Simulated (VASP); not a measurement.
# GaSi62 (a cell with a defect) in VASP: a series of runs, part 2 of 2

VASP 6.6.1.

## 3. Single point, PBE+D3(BJ), collinear spin

File INCAR:

```
  ALGO = Normal
  EDIFF = 1E-6
  ENCUT = 520
  GGA = PE
  ISIF = 2
  ISMEAR = 0
  ISPIN = 2
  IVDW = 12
  LASPH = True
  LCHARG = False
  LORBIT = 11
  LREAL = Auto
  LWAVE = False
  MAGMOM = 0 0 0 0 0 0 0 0 0 0 0 0 0 0 0 0 0 0 0 0 0 0 0 0 0 0 0 0 0 0 0 0 0 0 0 0 0 0 0 0 0 0 0 0 0.14 0 0 0 0 0 0 0 0 0 0 0 0 0 0 0 0 0 0
  NBANDS = 172
  NELM = 150
  PREC = Accurate
  SIGMA = 0.02
```

File KPOINTS:

```
k-points
0
Gamma
  1 1 1
```

File POSCAR:

```
GaSi62
1.0
   10.8600000000      0.0000000000      0.0000000000
    0.0000000000     10.8600000000      0.0000000000
    0.0000000000      0.0000000000     10.8600000000
Si Ga
62 1
Direct
    0.4998054328      0.0004205341      0.0009340700
    0.6253241252      0.1261348987      0.1244279006
    0.7496844383      0.2523392265     -0.0008932781
    0.8747337937      0.3754393186      0.1257999079
    0.7493211786      0.0028131676      0.2512320442
    0.8777121547      0.1240423573      0.3769702578
    0.0000849908      0.0009716390      0.0012728361
    0.1261463168      0.1240234807      0.1272647330
    0.2492055249      0.2500708103      0.0012763352
    0.3739784530      0.3771450276      0.1256585635
    0.4976792818      0.5052821363     -0.0047376611
    0.6242819521      0.6258875691      0.1230256906
    0.7448952118      0.7524817680     -0.0047331492
    0.8730358195      0.8762046041      0.1256622468
    0.2510182320     -0.0008454880      0.2536604972
    0.3775348987      0.1192175875      0.3823070902
    0.4997504604      0.2480737569      0.2500315838
    0.6262658379      0.3719505525      0.3735720994
    0.7494065378      0.5007569061      0.2490441068
    0.8782087477      0.6239131676      0.3735704420
    0.5002089319     -0.0109297422      0.5099465930
    0.6251158379      0.1237283610      0.6268403315
    0.7510823204      0.2491561694      0.4994563536
    0.8716762431      0.3785044199      0.6272558932
    0.7510013812      0.0014899632      0.7516659300
    0.8763107735      0.1267488029      0.8766484346
   -0.0021697053      0.5004811234     -0.0008917127
    0.1240356354      0.6248462247      0.1244374770
    0.2497416206      0.7503617864      0.0009507366
    0.3750960405      0.8750758748      0.1267637201
    0.0003990792      0.2497676796      0.2499653775
    0.1261263352      0.3724562615      0.3769785451
    0.2473492634      0.5008435543      0.2512383057
    0.3770457643      0.6240406998      0.3764659300
    0.5007003683      0.7494726519      0.2501416206
    0.6261341621      0.8731360037      0.3764619705
    0.0021339779     -0.0017155617      0.5022662983
    0.1274721915      0.1227060773      0.6272670350
    0.2518941068      0.2480427256      0.5022705341
    0.3753989871      0.3751132597      0.6261526703
    0.5013822284      0.4961070902      0.4974333333
    0.6183760589      0.6318013812      0.6164848987
    0.7540623389      0.7487949355      0.4974383057
    0.8750660221      0.8747754144      0.6261505525
    0.2540189687     -0.0038663904      0.7511319521
    0.3753943831      0.1253470534      0.8765904236
    0.5000395028      0.2497991713      0.7503454880
    0.6234132597      0.3774527624      0.8743363720
    0.7425102210      0.5076556169      0.7482549724
    0.8727174033      0.6267495396      0.8743351750
    0.0020970534      0.7504156538      0.2500418048
    0.1309725599      0.8726396869      0.3823214549
    0.0010084715      0.4990988950      0.4994504604
    0.1264476980      0.6250554328      0.6268523941
    0.2611072744      0.7499470534      0.5099584715
   -0.0007593923      0.2509216390      0.7491805709
    0.1234202578      0.3738407919      0.8766600368
    0.2486661142      0.4991500921      0.7516760589
    0.3714916206      0.6331969613      0.8680530387
    0.6169746777      0.8786540516      0.8680503683
    0.0003686924      0.7501289134      0.7503520258
    0.1248125230      0.8747769797      0.8766075506
    0.4735817680      0.7765487109      0.7152896869
```

Potentials or basis: VASP PAW PBE potentials, release 64 (Si, Ga_d).

Run with:

```bash
$ cat potpaw_PBE.64/Si/POTCAR potpaw_PBE.64/Ga_d/POTCAR > POTCAR
$ mpirun -np 1 vasp_gam > vasp.out
```

Wall time 19 min (1 thread of Intel Xeon 8481C, shared host); peak memory 1.4 GiB.

Results (log left out):

- Free energy: -349.9280 eV
- Pressure: -0.6 GPa
- Largest force: 0.235 eV/Å
- Net moment: 1.00 μB per cell
- Site moments: Si +0.00, -0.00, +0.01, +0.03, +0.02, +0.13 (each value once); Ga +0.00 μB
- Valence electrons inside the program's atomic spheres: Si 1.70, 1.69, 1.68, 1.63, 1.71, 1.65, 1.67 (each value once); Ga 11.55
- Dispersion energy per atom: -0.314 eV

Forces in eV/Å, atoms in the order of the input:
```
Si   0.005  0.005  0.000
Si  -0.005  0.003  0.000
Si  -0.002  0.000 -0.001
Si  -0.003  0.002  0.000
Si  -0.007  0.001  0.002
Si  -0.007 -0.001 -0.002
Si  -0.002  0.002 -0.005
Si  -0.003  0.002 -0.002
Si  -0.001  0.002 -0.005
Si  -0.001  0.008 -0.003
Si  -0.006  0.000 -0.004
Si  -0.004  0.003 -0.010
Si   0.000  0.006 -0.004
Si  -0.009  0.000 -0.004
Si   0.001  0.000 -0.006
Si  -0.005  0.008 -0.009
Si   0.002  0.009 -0.006
Si  -0.008  0.004 -0.002
Si  -0.002  0.002 -0.005
Si  -0.005  0.006 -0.002
Si  -0.024  0.009 -0.022
Si  -0.011 -0.011  0.005
Si  -0.007 -0.003 -0.008
Si   0.006 -0.006  0.001
Si   0.003  0.005  0.001
Si  -0.003  0.001 -0.008
Si   0.000  0.003 -0.001
Si  -0.003  0.004 -0.001
Si  -0.005 -0.004 -0.001
Si  -0.001  0.001 -0.007
Si   0.003  0.000  0.000
Si   0.000  0.006 -0.003
Si   0.000  0.007  0.002
Si   0.003  0.007  0.006
Si   0.002  0.000 -0.008
Si  -0.008 -0.004  0.007
Si  -0.001  0.001  0.000
Si  -0.003  0.002 -0.003
Si  -0.001  0.000  0.000
Si  -0.001  0.002  0.002
Si   0.001  0.003  0.001
Si   0.015 -0.016  0.002
Si  -0.002 -0.001  0.000
Si  -0.001  0.001  0.002
Si  -0.010  0.010 -0.003
Si  -0.003 -0.001  0.003
Si  -0.003 -0.002  0.002
Si  -0.001  0.000 -0.005
Si   0.018 -0.018 -0.007
Si   0.000  0.000 -0.005
Si  -0.008 -0.001 -0.006
Si  -0.007  0.005 -0.010
Si   0.004  0.006 -0.007
Si   0.011  0.011  0.005
Si  -0.009  0.023 -0.022
Si   0.003 -0.002  0.000
Si  -0.003  0.003 -0.007
Si  -0.004 -0.002  0.000
Si  -0.014 -0.007 -0.004
Si   0.006  0.014 -0.004
Si   0.003  0.005 -0.001
Si   0.002  0.002  0.003
Ga   0.113 -0.112  0.173
```

Stress tensor (GPa, compression positive):
```
-0.64 -0.05 -0.59
-0.05 -0.64  0.58
-0.59  0.58 -0.62
```

Levels at points of the mesh, in eV from the Fermi level:
Spin up:
```tsv
k point	band 128	band 129	band 130	band 131	band 132	band 133	band 134	band 135
(0.00, 0.00, 0.00)	-0.90	-0.88	-0.75	-0.05	0.05	0.18	0.19	0.21
```
Spin down:
```tsv
k point	band 126	band 127	band 128	band 129	band 130	band 131	band 132	band 133	band 134	band 135
(0.00, 0.00, 0.00)	-1.29	-1.26	-0.85	-0.80	-0.74	0.09	0.14	0.19	0.21	0.22
```

Caveat: the k points lie up to 0.58 Å⁻¹ apart.
